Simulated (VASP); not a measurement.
# Ga (C2/m) in VASP: a series of runs

Runs on Ga. Level: LDA. Tasks: electric field gradients.

Program: VASP 6.6.1. These are calculated values, not measurements. Logs are shortened: lines on timing, memory, paths and dates and some standing lists are left out, and cuts for length are marked.

## (1) The cell of the first run

The structure is monoclinic, space group C2/m (No. 12). Conventional cell: a = 3.932 Å, b = 4.011 Å, c = 2.930 Å, α = 90.00°, β = 130.49°, γ = 90.00°. Within 3.7 Å of Ga (site symmetry 2/m) lie 12 Ga at 2.81 to 3.01 Å.

## (2) Electric field gradients, LDA (equal xy, yz and zx shear strains of -2 %)

INCAR

```
SYSTEM = Ga
PREC = Accurate ; ENCUT = 520
EDIFF = 1E-8 ; ISMEAR = -1
SIGMA = 0.05 ; LREAL = .FALSE.
LASPH = .TRUE. ; NELM = 80
ALGO = Normal ; ISIF = 2
LWAVE = .FALSE. ; LCHARG = .FALSE.
GGA = CA ; LEFG = .TRUE.
NBANDS = 12
```

KPOINTS

```
regular mesh
0
G
  14 14 16
  0 0 0
```

POSCAR

```
Ga
1.0
   -1.4403300000      1.3957500000      2.2290000000
    1.3957500000     -1.4403300000      2.2290000000
    1.4122500000      1.4122500000     -2.2570800000
Ga
1
Direct
    0.0000000000      0.0000000000      0.0000000000
```

Potentials or basis: VASP PAW LDA potentials, release 64 (Ga_d).

The run is started by

```
$ cat potpaw_LDA.64/Ga_d/POTCAR > POTCAR
$ mpirun -np 1 vasp_std > vasp.out
```

OUTCAR:

```text
SYSTEM = Ga
   PREC = Accurate
   ENCUT = 520
   EDIFF = 1E-8
   ISMEAR = -1
   LREAL = .FALSE.
   LASPH = .TRUE.
   NELM = 80
   ISIF = 2
   GGA = CA

 ion  position               nearest neighbor table
   1  0.000  0.000  0.000-

  Warning from LATTYP: Got some problem with cell dimensions!
  Tried to take original basis but could not verify dimensions!
  LATTYP: Found a base centered monoclinic cell.
 ALAT       =     3.9318016682
 B/A-ratio  =     1.0200979445
 C/A-ratio  =     0.7452137449
 COS(beta)  =    -0.6493249309

  Lattice vectors:

 A1 = (  -2.8080000000,   0.0280800000,   0.0280800000)
 A2 = (   0.0280800000,  -2.8080000000,   0.0280800000)
 A3 = (   1.3676700000,   1.3676700000,   2.2009200000)

Analysis of symmetry for initial positions (statically):
=====================================================================
 Subroutine PRICEL returns:
 Original cell was already a primitive cell.

 Routine SETGRP: Setting up the symmetry group for a
 base centered monoclinic supercell.

 Subroutine GETGRP returns: Found  4 space group operations
 (whereof  4 operations were pure point group operations)
 out of a pool of  4 trial point group operations.

The static configuration has the point symmetry C_2h.

Analysis of symmetry for dynamics (positions and initial velocities):
=====================================================================
 Subroutine PRICEL returns:
 Original cell was already a primitive cell.

 Routine SETGRP: Setting up the symmetry group for a
 base centered monoclinic supercell.

 Subroutine GETGRP returns: Found  4 space group operations
 (whereof  4 operations were pure point group operations)
 out of a pool of  4 trial point group operations.

The dynamic configuration has the point symmetry C_2h.

 Subroutine INISYM returns: Found  4 space group operations
 (whereof  4 operations are pure point group operations),
 and found     1 'primitive' translations

----------------------------------------------------------------------------------------

                                     Primitive cell

  volume of cell :      17.5701

  direct lattice vectors                    reciprocal lattice vectors
    -1.440330000  1.395750000  2.229000000     0.005864227  0.358463590  0.227959115
     1.395750000 -1.440330000  2.229000000     0.358463590  0.005864227  0.227959115
     1.412250000  1.412250000 -2.257080000     0.359795268  0.359795268  0.007195905

  length of vectors
     2.998517896  2.998517896  3.013853057     0.424848081  0.424848081  0.508878228

  position of ions in fractional coordinates (direct lattice)
     0.000000000  0.000000000  0.000000000

  ion indices of the primitive-cell ions
   primitive index   ion index
                 1           1

----------------------------------------------------------------------------------------

 KPOINTS: regular mesh

Automatic generation of k-mesh.
 Grid dimensions read from file:
 generate k-points for:   14   14   16

 Generating k-lattice:

  Cartesian coordinates                     Fractional coordinates (reciprocal lattice)
     0.000418873  0.025604542  0.016282794     0.071428571  0.000000000  0.000000000
     0.025604542  0.000418873  0.016282794     0.000000000  0.071428571  0.000000000
     0.022487204  0.022487204  0.000449744     0.000000000  0.000000000  0.062500000

  Length of vectors
     0.030346292  0.030346292  0.031804889

  Shift w.r.t. Gamma in fractional coordinates (k-lattice)
     0.000000000  0.000000000  0.000000000

 Subroutine IBZKPT returns following result:
 ===========================================

 Found    849 irreducible k-points:

 Following reciprocal coordinates:
            Coordinates               Weight
  0.000000  0.000000  0.000000      1.000000
  0.071429 -0.000000 -0.000000      4.000000
  0.142857 -0.000000 -0.000000      4.000000
  0.214286 -0.000000 -0.000000      4.000000
  0.285714 -0.000000 -0.000000      4.000000
  0.357143 -0.000000  0.000000      4.000000
[... 16 lines left out ...]
  0.214286  0.142857 -0.000000      4.000000
  0.285714  0.142857 -0.000000      4.000000
 [... further k-points ...]
   k-points           NKPTS =    849   k-points in BZ     NKDIM =    849   number of bands    NBANDS=     12
   number of dos      NEDOS =    301   number of ions     NIONS =      1
   total plane-waves  NPLWV =  13824
   dimension x,y,z NGX =    24 NGY =   24 NGZ =   24
   dimension x,y,z NGXF=    48 NGYF=   48 NGZF=   48
   ions per type =               1
   NGX,Y,Z   is equivalent  to a cutoff of  13.31, 13.31, 13.24 a.u.
   NGXF,Y,Z  is equivalent  to a cutoff of  26.61, 26.61, 26.48 a.u.
 SYSTEM =  Ga
   PREC   = accura    normal or accurate (medium, high low for compatibility)
   ISTART =      0    job   : 0-new  1-cont  2-samecut
   ICHARG =      2    charge: 1-file 2-atom 10-const
   ISPIN  =      1    spin polarized calculation?
   LNONCOLLINEAR =      F non collinear calculations
   LSORBIT =      F    spin-orbit coupling
   LASPH  =      T    aspherical Exc in radial PAW
   ENCUT  =  520.0 eV  38.22 Ry    6.18 a.u.   5.58  5.58  5.60*2*pi/ulx,y,z
   NELM   =     80;   NELMIN=  2; NELMDL= -5     # of ELM steps
   EDIFF  = 0.1E-07   stopping-criterion for ELM
   LREAL  =      F    real-space projection
   EDIFFG = 0.1E-06   stopping-criterion for IOM
   NSW    =      0    number of steps for IOM
   IBRION =     -1    ionic relax: 0-MD 1-quasi-New 2-CG
   NFREE  =      0    steps in history (QN), initial steepest desc. (CG)
   ISIF   =      2    stress and relaxation
   ISYM   =      2    0-nonsym 1-usesym 2-fastsym
   POTIM  = 0.5000    time-step for ionic-motion
   TEBEG  =    0.0;   TEEND  =   0.0 temperature during run
   PSTRESS=    0.0 pullay stress
   NELECT =      13.0000    total number of electrons
   NUPDOWN=      -1.0000    fix difference up-down
   EMIN   =  10.00;   EMAX   =-10.00  energy-range for DOS
   EFERMI =   0.00;   METHOD = LEGACY
   ISMEAR =    -1;   SIGMA  =   0.05  broadening in eV -4-tet -1-fermi 0-gaus
   EFERMI_NEDOS =   21; number of points for ismear=-14 and -15
   IALGO  =     38    algorithm
   IMIX   =      4    mixing-type and parameters
     AMIX     =   0.40;   BMIX     =  1.00
     AMIX_MAG =   1.60;   BMIX_MAG =  1.00
  volume/ion in A,a.u.               =      17.57       118.57
  Fermi-wavevector in a.u.,A,eV,Ry     =   1.480693  2.798103 29.830102  2.192451
  Thomas-Fermi vector in A             =   2.594695
   LORBIT       =      0    0 simple, 1 ext, 2 COOP (PROOUT), +10 PAW based schemes
   GGA     = CA    functional components
   LHFCALC =     F    Hartree Fock is set to
   AEXX    =    0.0000 exact exchange contribution
   IVDW    =     0    specifies the selected vdW correction
   LEPSILON=     F    determine dielectric tensor
   LRPA    =     F    only Hartree local field effects (RPA)
 non-spin polarized calculation
  energy-cutoff  :      520.00
  volume of cell :       17.57
 maximum number of plane-waves:       485
   NGX = 11   NGY = 11   NGZ = 11

 number of electron      13.0000000 magnetization

 Free energy of the ion-electron system (eV)
  ---------------------------------------------------
  ext. energy  EPLUGINS =         0.00000000
  ---------------------------------------------------
  free energy    TOTEN  =        -3.56240451 eV

  energy without entropy =       -3.55961001  energy(sigma->0) =       -3.56100726

 E-fermi :   5.9937     XC(G=0): -11.6951

 val. band max:        5.9870501913   @ k =  -0.3571   0.3571   0.2500
 cond. band min:       5.9984580901   @ k =  -0.3571  -0.4286   0.3125
 fundamental gap:      0.0114078988
 Fermi energy:         5.9936543022

 k-point     1 :       0.0000    0.0000    0.0000
  band No.  band energies     occupation
      1      -9.1647      2.00000
      2      -9.0450      2.00000
      3      -9.0205      2.00000
      4      -9.0035      2.00000
      5      -8.8673      2.00000
      6      -5.6221      2.00000
      7      18.4541      0.00000
      8      18.8369      0.00000
      9      19.2377      0.00000
     10      22.2754      0.00000
     11      22.6319      0.00000
     12      23.0420      0.00000

 k-point     2 :       0.0714   -0.0000   -0.0000
  band No.  band energies     occupation
      1      -9.1567      2.00000
      2      -9.0398      2.00000
      3      -9.0196      2.00000
      4      -9.0031      2.00000
      5      -8.8714      2.00000
      6      -5.4810      2.00000
      7      17.5273      0.00000
      8      18.0864      0.00000
      9      18.7030      0.00000
     10      21.4768      0.00000
     11      22.7775      0.00000
     12      23.5850      0.00000
[... 316 lines left out ...]
 k-point    24 :       0.2857    0.1429   -0.0000
  band No.  band energies     occupation
      1      -9.1080      2.00000
      2      -9.0807      2.00000
      3      -8.9947      2.00000
      4      -8.9137      2.00000
      5      -8.8641      2.00000
      6      -2.0276      2.00000
      7       7.5001      0.00000
      8      12.5408      0.00000
      9      14.9949      0.00000
     10      20.1922      0.00000
     11      21.2610      0.00000
     12      24.3147      0.00000

 [... further k-points ...]
[... 5 lines left out ...]
  --------------------------------------------------------------------------------------
  -------------------------------------------------------------------------------------
  Total       -0.1492373     -0.1492373     -0.1902876      0.0237434      0.0147260      0.0147261
  in kB      -13.6086466    -13.6086466    -17.3519392      2.1651078      1.3428382      1.3428396
  external PRESSURE =     -14.8564108 kB  Pullay stress =       0.0000000 kB

 VOLUME and BASIS-vectors are now :
 -----------------------------------------------------------------------------
  energy-cutoff  :      520.00
  volume of cell :       17.57
      direct lattice vectors                 reciprocal lattice vectors
    -1.440330000  1.395750000  2.229000000     0.005864227  0.358463590  0.227959115
     1.395750000 -1.440330000  2.229000000     0.358463590  0.005864227  0.227959115
     1.412250000  1.412250000 -2.257080000     0.359795268  0.359795268  0.007195905

 POSITION                                       TOTAL-FORCE (eV/Angst)
 -----------------------------------------------------------------------------------
      0.00000      0.00000      0.00000        -0.000000      0.000000      0.000000
 -----------------------------------------------------------------------------------
    total drift:                               -0.000000      0.000000      0.000000

  FREE ENERGIE OF THE ION-ELECTRON SYSTEM (eV)
  ---------------------------------------------------
  free  energy   TOTEN  =        -3.5624045100 eV

  energy  without entropy=       -3.5596100138  energy(sigma->0) =       -3.56100726

 Electric field gradients (V/A^2)
---------------------------------------------------------------------
 ion       V_xx      V_yy      V_zz      V_xy      V_xz      V_yz
---------------------------------------------------------------------
   1     -10.453   -10.453    20.907    -0.563    -2.458    -2.458
---------------------------------------------------------------------

 Electric field gradients after diagonalization (V/A^2)
 (convention: |V_zz| > |V_xx| > |V_yy|)
----------------------------------------------------------------------
 ion       V_xx      V_yy      V_zz     asymmetry (V_yy - V_xx)/ V_zz
----------------------------------------------------------------------
   1     -11.391    -9.890    21.281       0.071
----------------------------------------------------------------------

           NMR quadrupolar parameters

 Cq : quadrupolar parameter    Cq=e*Q*V_zz/h
 eta: asymmetry parameters     (V_yy - V_xx)/ V_zz
 Q  : nuclear electric quadrupole moment in mb (millibarn)
----------------------------------------------------------------------
 ion       Cq(MHz)       eta       Q (mb)
----------------------------------------------------------------------
   1       0.051       0.071       1.000
----------------------------------------------------------------------
```

Wall time 83 s (1 thread of AMD EPYC 9R45 (Zen 5), shared host); peak memory 0.24 GiB.

Results:

```
Free energy                             : -3.5624 eV
Pressure                                : -1.5 GPa
Band gap on the k mesh                  : zero (an odd number of electrons rules out a gap without spin polarisation)
Largest electric field gradient by atom : Ga +21.3 V/Å²
```

Levels at points of the mesh, in eV from the Fermi level:
| k point | band 2 | band 3 | band 4 | band 5 | band 6 | band 7 | band 8 | band 9 | band 10 | band 11 |
| --- | --- | --- | --- | --- | --- | --- | --- | --- | --- | --- |
| (0.00, 0.00, 0.00) | -15.04 | -15.01 | -15.00 | -14.86 | -11.62 | 12.46 | 12.84 | 13.24 | 16.28 | 16.64 |
| (0.50, 0.00, 0.00) | -15.13 | -15.01 | -14.82 | -14.78 | -4.85 | -4.20 | 8.32 | 11.63 | 12.57 | 15.68 |
| (0.50, 0.50, 0.00) | -15.21 | -14.83 | -14.82 | -14.71 | -2.40 | -1.64 | 4.06 | 5.42 | 8.04 | 8.97 |
| (0.00, 0.00, 0.50) | -15.22 | -14.83 | -14.81 | -14.71 | -2.10 | -1.19 | 3.94 | 4.79 | 8.06 | 8.18 |
| (0.50, 0.00, 0.50) | -15.12 | -15.01 | -14.83 | -14.78 | -5.20 | -4.33 | 8.98 | 11.85 | 13.27 | 15.96 |
| (0.50, 0.50, 0.50) | -15.22 | -14.80 | -14.79 | -14.78 | -3.90 | -3.67 | 6.43 | 6.57 | 9.90 | 10.68 |

Electric field gradients, principal values (V/Å²):
```csv
atom,least,middle,greatest (by size)
1 Ga,-9.890,-11.391,21.281
```

Caveat: the cell differs from its parent crystal (equal xy, yz and zx shear strains of -2 %); without QUAD_EFG the Cq values of the log hold for a quadrupole moment of 1 mb, not for the nuclei.

## (3) Electric field gradients, LDA (equal xy, yz and zx shear strains of -2 %)

INCAR

```
ALGO = Normal
EDIFF = 1E-8
ENCUT = 520
ISIF = 2
ISMEAR = -1
LASPH = True
LCHARG = False
LEFG = True
LREAL = False
LWAVE = False
NBANDS = 12
NELM = 100
PREC = Accurate
SIGMA = 0.05
```

KPOINTS

```
k-points
0
Gamma
  14 14 16
```

POSCAR is that of step 2.

Potentials or basis: VASP PAW LDA potentials, release 64 (Ga_d).

The run is started by

```
$ cat potpaw_LDA.64/Ga_d/POTCAR > POTCAR
$ mpirun -np 1 vasp_std > vasp.out
```

OUTCAR:

```text
EDIFF = 1E-8
   ENCUT = 520
   ISIF = 2
   ISMEAR = -1
   LASPH = True
   LREAL = False
   NELM = 100
   PREC = Accurate

 ion  position               nearest neighbor table
   1  0.000  0.000  0.000-

  Warning from LATTYP: Got some problem with cell dimensions!
  Tried to take original basis but could not verify dimensions!
  LATTYP: Found a base centered monoclinic cell.
 ALAT       =     3.9318016682
 B/A-ratio  =     1.0200979445
 C/A-ratio  =     0.7452137449
 COS(beta)  =    -0.6493249309

  Lattice vectors:

 A1 = (  -2.8080000000,   0.0280800000,   0.0280800000)
 A2 = (   0.0280800000,  -2.8080000000,   0.0280800000)
 A3 = (   1.3676700000,   1.3676700000,   2.2009200000)

Analysis of symmetry for initial positions (statically):
=====================================================================
 Subroutine PRICEL returns:
 Original cell was already a primitive cell.
[... 545 lines left out ...]

 VOLUME and BASIS-vectors are now :
 -----------------------------------------------------------------------------
  energy-cutoff  :      520.00
  volume of cell :       17.57
      direct lattice vectors                 reciprocal lattice vectors
    -1.440330000  1.395750000  2.229000000     0.005864227  0.358463590  0.227959115
     1.395750000 -1.440330000  2.229000000     0.358463590  0.005864227  0.227959115
     1.412250000  1.412250000 -2.257080000     0.359795268  0.359795268  0.007195905

 POSITION                                       TOTAL-FORCE (eV/Angst)
 -----------------------------------------------------------------------------------
      0.00000      0.00000      0.00000        -0.000000      0.000000      0.000000
 -----------------------------------------------------------------------------------
    total drift:                               -0.000000      0.000000      0.000000

  FREE ENERGIE OF THE ION-ELECTRON SYSTEM (eV)
  ---------------------------------------------------
  free  energy   TOTEN  =        -3.5624045100 eV

  energy  without entropy=       -3.5596100138  energy(sigma->0) =       -3.56100726

 Electric field gradients (V/A^2)
---------------------------------------------------------------------
 ion       V_xx      V_yy      V_zz      V_xy      V_xz      V_yz
---------------------------------------------------------------------
   1     -10.453   -10.453    20.907    -0.563    -2.458    -2.458
---------------------------------------------------------------------

 Electric field gradients after diagonalization (V/A^2)
 (convention: |V_zz| > |V_xx| > |V_yy|)
----------------------------------------------------------------------
 ion       V_xx      V_yy      V_zz     asymmetry (V_yy - V_xx)/ V_zz
----------------------------------------------------------------------
   1     -11.391    -9.890    21.281       0.071
----------------------------------------------------------------------

           NMR quadrupolar parameters

 Cq : quadrupolar parameter    Cq=e*Q*V_zz/h
 eta: asymmetry parameters     (V_yy - V_xx)/ V_zz
 Q  : nuclear electric quadrupole moment in mb (millibarn)
----------------------------------------------------------------------
 ion       Cq(MHz)       eta       Q (mb)
----------------------------------------------------------------------
   1       0.051       0.071       1.000
----------------------------------------------------------------------
```

Run time: 81 s. Hardware: 1 thread of AMD EPYC 9R45 (Zen 5), shared host; peak memory 0.24 GiB.

What came out:

```yaml
Free_energy: -3.5624 eV
Pressure: -1.5 GPa
Band_gap_on_the_k_mesh: zero (an odd number of electrons rules out a gap without spin polarisation)
Largest_electric_field_gradient_by_atom: Ga +21.3 V/Å²
```

Electric field gradients, principal values (V/Å²):
```
atom   least   middle  greatest (by size)
1 Ga  -9.890  -11.391              21.281
```

Caveat: the cell differs from its parent crystal (equal xy, yz and zx shear strains of -2 %); without QUAD_EFG the Cq values of the log hold for a quadrupole moment of 1 mb, not for the nuclei.
